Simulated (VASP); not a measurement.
# Ti3N3O in VASP: single point with PBE

Aim: the single point of Ti3N3O with PBE.

Everything below comes from runs of VASP 6.6.1. Logs are shortened: lines on timing, memory, paths and dates and some standing lists are left out, and cuts for length are marked.

### 1 The cell of the first run

The cell holds a slab with vacuum, 7 atoms: a = 3.003 Å, b = 3.003 Å, c = 19.758 Å, α = 90.00°, β = 90.00°, γ = 90.00°.

### 2 Single point, PBE

INCAR

```
SYSTEM = Ti3N3O
ALGO = Normal
DIPOL = 0.5 0.5 0.339
EDIFF = 1E-6
ENCUT = 1000
GGA = PE
GGA_COMPAT = .FALSE.
IDIPOL = 3
ISIF = 2
ISMEAR = 0
LASPH = .TRUE.
LCHARG = .FALSE.
LDIPOL = .TRUE.
LREAL = .FALSE.
LWAVE = .FALSE.
NBANDS = 38
NELM = 120
NELMDL = -8
PREC = Accurate
SIGMA = 0.1
```

KPOINTS

```
k-points
0
G
  9 9 1
  0 0 0
```

POSCAR

```
Ti3N3O
1.0
    3.0028555065      0.0000000000      0.0000000000
    0.0000000000      3.0028555065      0.0000000000
    0.0000000000      0.0000000000     19.7584945265
Ti N O
3 3 1
Direct
    0.5000000000      0.5000000000      0.2024445736
    0.0000000000      0.0000000000      0.3072496201
    0.4910713418      0.5000000000      0.4385998484
    0.0000000000      0.0000000000      0.2024445736
    0.5000000000      0.5000000000      0.3055678856
   -0.0093409060      0.0000000000      0.4050028919
    0.2500000000      0.5000000000      0.5126041339
```

Potentials or basis: VASP PAW PBE potentials, release 64 (Ti_sv, N_h, O_h).

Launch:

```console
> cat potpaw_PBE.64/Ti_sv/POTCAR potpaw_PBE.64/N_h/POTCAR potpaw_PBE.64/O_h/POTCAR > POTCAR
> mpirun -np 1 vasp_std > vasp.out
```

OUTCAR:

```text
SYSTEM = Ti3N3O
   EDIFF = 1E-6
   ENCUT = 1000
   GGA = PE
   ISIF = 2
   ISMEAR = 0
   LASPH = .TRUE.
   LREAL = .FALSE.
   NELM = 120
   NELMDL = -8
   PREC = Accurate

 ion  position               nearest neighbor table
   1  0.500  0.500  0.202-   5 2.04   4 2.12   4 2.12   4 2.12   4 2.12
   2  0.000  0.000  0.307-   6 1.93   4 2.07   5 2.12   5 2.12   5 2.12   5 2.12
   3  0.491  0.500  0.439-   7 1.63
   4  0.000  0.000  0.202-   2 2.07   1 2.12   1 2.12   1 2.12   1 2.12
   5  0.500  0.500  0.306-   1 2.04   2 2.12   2 2.12   2 2.12   2 2.12
   6  0.991  0.000  0.405-   2 1.93
   7  0.250  0.500  0.513-   3 1.63

  LATTYP: Found a simple tetragonal cell.
 ALAT       =     3.0028555065
 C/A-ratio  =     6.5799018580

  Lattice vectors:

 A1 = (   3.0028555065,   0.0000000000,   0.0000000000)
 A2 = (   0.0000000000,   3.0028555065,   0.0000000000)
 A3 = (   0.0000000000,   0.0000000000,  19.7584945265)

Analysis of symmetry for initial positions (statically):
=====================================================================
 Subroutine PRICEL returns:
 Original cell was already a primitive cell.

 Routine SETGRP: Setting up the symmetry group for a
 simple tetragonal supercell.

 Subroutine GETGRP returns: Found  2 space group operations
 (whereof  2 operations were pure point group operations)
 out of a pool of 16 trial point group operations.

The static configuration has the point symmetry C_1h.

Analysis of symmetry for dynamics (positions and initial velocities):
=====================================================================
 Subroutine PRICEL returns:
 Original cell was already a primitive cell.

 Routine SETGRP: Setting up the symmetry group for a
 simple tetragonal supercell.

 Subroutine GETGRP returns: Found  2 space group operations
 (whereof  2 operations were pure point group operations)
 out of a pool of 16 trial point group operations.

The dynamic configuration has the point symmetry C_1h.

 Subroutine INISYM returns: Found  2 space group operations
 (whereof  2 operations are pure point group operations),
 and found     1 'primitive' translations

----------------------------------------------------------------------------------------

                                     Primitive cell

  volume of cell :     178.1651

  direct lattice vectors                    reciprocal lattice vectors
     3.002855506  0.000000000  0.000000000     0.333016357  0.000000000  0.000000000
     0.000000000  3.002855506  0.000000000     0.000000000  0.333016357  0.000000000
     0.000000000  0.000000000 19.758494527     0.000000000  0.000000000  0.050611143

  length of vectors
     3.002855506  3.002855506 19.758494527     0.333016357  0.333016357  0.050611143

  position of ions in fractional coordinates (direct lattice)
     0.500000000  0.500000000  0.202444574
     0.000000000  0.000000000  0.307249620
     0.491071342  0.500000000  0.438599848
     0.000000000  0.000000000  0.202444574
     0.500000000  0.500000000  0.305567886
     0.990659094  0.000000000  0.405002892
     0.250000000  0.500000000  0.512604134

  ion indices of the primitive-cell ions
   primitive index   ion index
                 1           1
                 2           2
                 3           3
                 4           4
                 5           5
                 6           6
                 7           7

----------------------------------------------------------------------------------------

 KPOINTS: k-points

Automatic generation of k-mesh.
 Grid dimensions read from file:
 generate k-points for:    9    9    1

 Generating k-lattice:

  Cartesian coordinates                     Fractional coordinates (reciprocal lattice)
     0.037001817  0.000000000  0.000000000     0.111111111  0.000000000  0.000000000
     0.000000000  0.037001817  0.000000000     0.000000000  0.111111111  0.000000000
     0.000000000  0.000000000  0.050611143     0.000000000  0.000000000  1.000000000

  Length of vectors
     0.037001817  0.037001817  0.050611143

  Shift w.r.t. Gamma in fractional coordinates (k-lattice)
     0.000000000  0.000000000  0.000000000

 Subroutine IBZKPT returns following result:
 ===========================================

 Found     25 irreducible k-points:

 Following reciprocal coordinates:
            Coordinates               Weight
  0.000000  0.000000  0.000000      1.000000
  0.111111  0.000000  0.000000      2.000000
  0.000000  0.111111  0.000000      2.000000
  0.222222  0.000000  0.000000      2.000000
  0.000000  0.222222  0.000000      2.000000
  0.333333  0.000000  0.000000      2.000000
[... 16 lines left out ...]
  0.444444  0.333333  0.000000      4.000000
 -0.333333  0.444444  0.000000      4.000000
   k-points           NKPTS =     25   k-points in BZ     NKDIM =     25   number of bands    NBANDS=     38
   number of dos      NEDOS =    301   number of ions     NIONS =      7
   total plane-waves  NPLWV = 215040
   dimension x,y,z NGX =    32 NGY =   32 NGZ =  210
   dimension x,y,z NGXF=    64 NGYF=   64 NGZF=  420
   ions per type =               3   3   1
   NGX,Y,Z   is equivalent  to a cutoff of  17.72, 17.72, 17.67 a.u.
   NGXF,Y,Z  is equivalent  to a cutoff of  35.43, 35.43, 35.34 a.u.
 SYSTEM =  Ti3N3O
   PREC   = accura    normal or accurate (medium, high low for compatibility)
   ISTART =      0    job   : 0-new  1-cont  2-samecut
   ICHARG =      2    charge: 1-file 2-atom 10-const
   ISPIN  =      1    spin polarized calculation?
   LNONCOLLINEAR =      F non collinear calculations
   LSORBIT =      F    spin-orbit coupling
   LASPH  =      T    aspherical Exc in radial PAW
   ENCUT  = 1000.0 eV  73.50 Ry    8.57 a.u.   7.74  7.74 50.95*2*pi/ulx,y,z
   NELM   =    120;   NELMIN=  2; NELMDL= -8     # of ELM steps
   EDIFF  = 0.1E-05   stopping-criterion for ELM
   LREAL  =      F    real-space projection
   EDIFFG = 0.1E-04   stopping-criterion for IOM
   NSW    =      0    number of steps for IOM
   IBRION =     -1    ionic relax: 0-MD 1-quasi-New 2-CG
   NFREE  =      0    steps in history (QN), initial steepest desc. (CG)
   ISIF   =      2    stress and relaxation
   ISYM   =      2    0-nonsym 1-usesym 2-fastsym
   POTIM  = 0.5000    time-step for ionic-motion
   TEBEG  =    0.0;   TEEND  =   0.0 temperature during run
   PSTRESS=    0.0 pullay stress
   NELECT =      57.0000    total number of electrons
   NUPDOWN=      -1.0000    fix difference up-down
   EMIN   =  10.00;   EMAX   =-10.00  energy-range for DOS
   EFERMI =   0.00;   METHOD = LEGACY
   ISMEAR =     0;   SIGMA  =   0.10  broadening in eV -4-tet -1-fermi 0-gaus
   EFERMI_NEDOS =   21; number of points for ismear=-14 and -15
   IALGO  =     38    algorithm
   IMIX   =      4    mixing-type and parameters
     AMIX     =   0.40;   BMIX     =  1.00
     AMIX_MAG =   1.60;   BMIX_MAG =  1.00
  volume/ion in A,a.u.               =      25.45       171.76
  Fermi-wavevector in a.u.,A,eV,Ry     =   1.119676  2.115880 17.057262  1.253673
  Thomas-Fermi vector in A             =   2.256316
   LORBIT       =      0    0 simple, 1 ext, 2 COOP (PROOUT), +10 PAW based schemes
   GGA     = PE    functional components
   LHFCALC =     F    Hartree Fock is set to
   AEXX    =    0.0000 exact exchange contribution
   IVDW    =     0    specifies the selected vdW correction
   LEPSILON=     F    determine dielectric tensor
   LRPA    =     F    only Hartree local field effects (RPA)
 non-spin polarized calculation
 Gauss-broadening in eV      SIGMA  =   0.10
  energy-cutoff  :     1000.00
  volume of cell :      178.17
 maximum number of plane-waves:     12822
   NGX = 15   NGY = 15   NGZ =101

 dipolmoment           0.000000      0.000000     -0.065025 electrons x Angstroem

 number of electron      57.0000004 magnetization

 dipolmoment           0.000000      0.000000      0.322164 electrons x Angstroem

 Free energy of the ion-electron system (eV)
  ---------------------------------------------------
  ext. energy  EPLUGINS =         0.00000000
  ---------------------------------------------------
  free energy    TOTEN  =       -63.81085526 eV

  energy without entropy =      -63.80202355  energy(sigma->0) =      -63.80643940

 E-fermi :  -0.0250     XC(G=0):  -5.6741

 val. band max:       -0.1368288764   @ k =   0.3333   0.3333   0.0000
 cond. band min:       0.0352363409   @ k =   0.2222   0.1111   0.0000
 fundamental gap:      0.1720652173
 Fermi energy:        -0.0250452689

 k-point     1 :       0.0000    0.0000    0.0000
  band No.  band energies     occupation
      1     -57.8814      2.00000
      2     -57.4629      2.00000
      3     -56.1799      2.00000
      4     -34.2833      2.00000
      5     -33.9861      2.00000
      6     -33.9796      2.00000
[... 30 lines left out ...]
     37       2.5074      0.00000
     38       2.6216      0.00000

 k-point     2 :       0.1111    0.0000    0.0000
  band No.  band energies     occupation
      1     -57.8774      2.00000
      2     -57.4596      2.00000
      3     -56.1764      2.00000
      4     -34.2804      2.00000
      5     -34.0327      2.00000
      6     -33.9734      2.00000
[... 30 lines left out ...]
     37       2.5566      0.00000
     38       2.6562      0.00000

 k-point     3 :       0.0000    0.1111    0.0000
  band No.  band energies     occupation
      1     -57.8774      2.00000
      2     -57.4596      2.00000
      3     -56.1765      2.00000
      4     -34.2803      2.00000
      5     -34.0264      2.00000
      6     -33.9798      2.00000
[... 30 lines left out ...]
     37       2.5472      0.00000
     38       2.6353      0.00000

 k-point     4 :       0.2222    0.0000    0.0000
  band No.  band energies     occupation
      1     -57.8673      2.00000
      2     -57.4513      2.00000
      3     -56.1676      2.00000
      4     -34.2763      2.00000
      5     -34.1422      2.00000
      6     -33.9575      2.00000
[... 30 lines left out ...]
     37       3.3128      0.00000
     38       3.3980      0.00000
[... 703 lines left out ...]
      4     -34.2395      2.00000
      5     -34.1915      2.00000
      6     -34.1845      2.00000
[... 30 lines left out ...]
     37       3.3558      0.00000
     38       3.7450      0.00000

 k-point    23 :       0.4444    0.3333    0.0000
  band No.  band energies     occupation
      1     -57.8255      2.00000
      2     -57.4129      2.00000
      3     -56.1301      2.00000
      4     -34.2671      2.00000
      5     -34.2228      2.00000
      6     -34.1672      2.00000
[... 30 lines left out ...]
     37       3.6088      0.00000
     38       3.9649      0.00000

 k-point    24 :      -0.3333    0.4444    0.0000
  band No.  band energies     occupation
      1     -57.8255      2.00000
      2     -57.4129      2.00000
      3     -56.1303      2.00000
      4     -34.2616      2.00000
      5     -34.2226      2.00000
      6     -34.1719      2.00000
[... 30 lines left out ...]
     37       3.6267      0.00000
     38       3.8457      0.00000

 [... further k-points ...]

------------------------ aborting loop because EDIFF is reached ----------------------------------------

 vacuum level on the upper side and lower side of the slab       (xc-potential included)         2.954        -3.376

  FORCE on cell =-STRESS in cart. coord.  units (eV):
  Direction    XX          YY          ZZ          XY          YZ          ZX
  --------------------------------------------------------------------------------------
  -------------------------------------------------------------------------------------
  Total       -5.4637477     -1.7584949      2.4758395      0.0000000      0.0000000     -0.3621324
  in kB      -49.1335901    -15.8135351     22.2643667      0.0000000      0.0000000     -3.2565315
  external PRESSURE =     -14.2275862 kB  Pullay stress =       0.0000000 kB

 VOLUME and BASIS-vectors are now :
 -----------------------------------------------------------------------------
  energy-cutoff  :     1000.00
  volume of cell :      178.17
      direct lattice vectors                 reciprocal lattice vectors
     3.002855506  0.000000000  0.000000000     0.333016357  0.000000000  0.000000000
     0.000000000  3.002855506  0.000000000     0.000000000  0.333016357  0.000000000
     0.000000000  0.000000000 19.758494527     0.000000000  0.000000000  0.050611143

 POSITION                                       TOTAL-FORCE (eV/Angst)
 -----------------------------------------------------------------------------------
      1.50143      1.50143      4.00000         0.016640      0.000000      0.816533
      0.00000      0.00000      6.07079         0.042634      0.000000      2.424548
      1.47462      1.50143      8.66607         0.082314      0.000000     -0.201631
      0.00000      0.00000      4.00000        -0.026250      0.000000     -1.801124
      1.50143      1.50143      6.03756         0.023939      0.000000     -1.471626
      2.97481      0.00000      8.00225         0.014155      0.000000      0.031173
      0.75071      1.50143     10.12829        -0.153432      0.000000      0.202127
 -----------------------------------------------------------------------------------
    total drift:                                0.000009     -0.000000      0.001115

  FREE ENERGIE OF THE ION-ELECTRON SYSTEM (eV)
  ---------------------------------------------------
  free  energy   TOTEN  =       -63.8108552639 eV

  energy  without entropy=      -63.8020235456  energy(sigma->0) =      -63.80643940

 vacuum level on the upper side and lower side of the slab         8.818         2.363
```

Wall time 19 min (1 thread of Intel Xeon Platinum 8259CL at 2.50GHz (Skylake/Cascade Lake), shared host); peak memory 0.75 GiB.

Results:

```yaml
Free_energy: -63.8109 eV
Largest_force: 2.425 eV/Å
Band_gap_on_the_k_mesh: zero (an odd number of electrons rules out a gap without spin polarisation)
```

Forces in eV/Å, atoms in the order of the input:
```
Ti   0.017  0.000  0.817
Ti   0.043  0.000  2.425
Ti   0.082  0.000 -0.202
N   -0.026  0.000 -1.801
N    0.024  0.000 -1.472
N    0.014  0.000  0.031
O   -0.153  0.000  0.202
```

Caveat: an odd number of electrons without spin polarisation forces a metal; a magnetic or distorted state may lie lower.

The gap in the log of VASP goes by the Fermi energy; the results here count the filled bands.